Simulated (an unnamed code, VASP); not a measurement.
# One calculation of Sc, two programs

File INCAR:

```
PREC = Accurate
ENCUT = 520
EDIFF = 1E-6
ISMEAR = -1
SIGMA = 0.05
LREAL = F
LASPH = T
NELM = 100
ALGO = Normal
ISIF = 2
LWAVE = F
LCHARG = F
GGA = PS
NBANDS = 18
```

KPOINTS

```
Automatic mesh
0
Gamma
  13 13 9
```

File POSCAR:

```
Sc
1.0
    2.2759444029      2.2759444029      0.0000000000
   -2.2759444029      2.2759444029      0.0000000000
    0.0000000000      0.0000000000      4.5518888058
Sc
2
Direct
    0.0000000000      0.0000000000      0.0000000000
    0.5000000000      0.5000000000      0.5000000000
```

Input for the unnamed code:

```yaml
crystal:
  lattice:
    - [2.2759444029, 2.2759444029, 0.0]
    - [-2.2759444029, 2.2759444029, 0.0]
    - [0.0, 0.0, 4.5518888058]
  atoms:
    - { symbol: Sc, position: [0.0, 0.0, 0.0] }
    - { symbol: Sc, position: [0.5, 0.5, 0.5] }
kpoints:
  mp_grid: { grid: [13, 13, 9] }
scf:
  occupations: { method: fermi_dirac, width: 0.05 }
hamiltonian:
  xc: pbesol
  pseudopotentials: { kind: paw }
output:
  forces: true
  stress: true
  eigenvalues: true
```

Alike in both runs: task single point; functional PBEsol; k mesh 13 × 13 × 9; occupations fermi-dirac, width 0.05 eV; no spin polarisation.

```csv
,VASP,unnamed code
version,VASP 6.6.1,unnamed code
potentials or method,"VASP PAW PBE potentials, release 64 (Sc_sv)","PAW with the unnamed code's default frozen-core files, scalar-relativistic"
plane-wave cutoff (eV),520,420
valence electrons in the cell,22,22
```

```tsv
	VASP	unnamed code	unnamed code less VASP
pressure (GPa)	0.0	0.0	+0.01
```

VASP's potentials were made for PBE, not for PBEsol.

Run times:

|  | unnamed code | VASP |
| --- | --- | --- |
| wall time | 2.6 s | not given |
| run on | 2 threads | 1 core |
| processor | Arm Neoverse V1 | Intel Xeon 6975P-C (Granite Rapids) |
| launch command | `dft run input.yaml --threads 2 --pin off --max-ram 4096MiB --backend cpu --events-out ev --progress --plain --runs-dir out` | `mpirun -np 1 vasp_std > vasp.out` |

Each time is that of a single run on a shared host, so it is rough. A run may also have computed things that aren't shown. The unnamed code was a development build. These times show the scale of the cost.
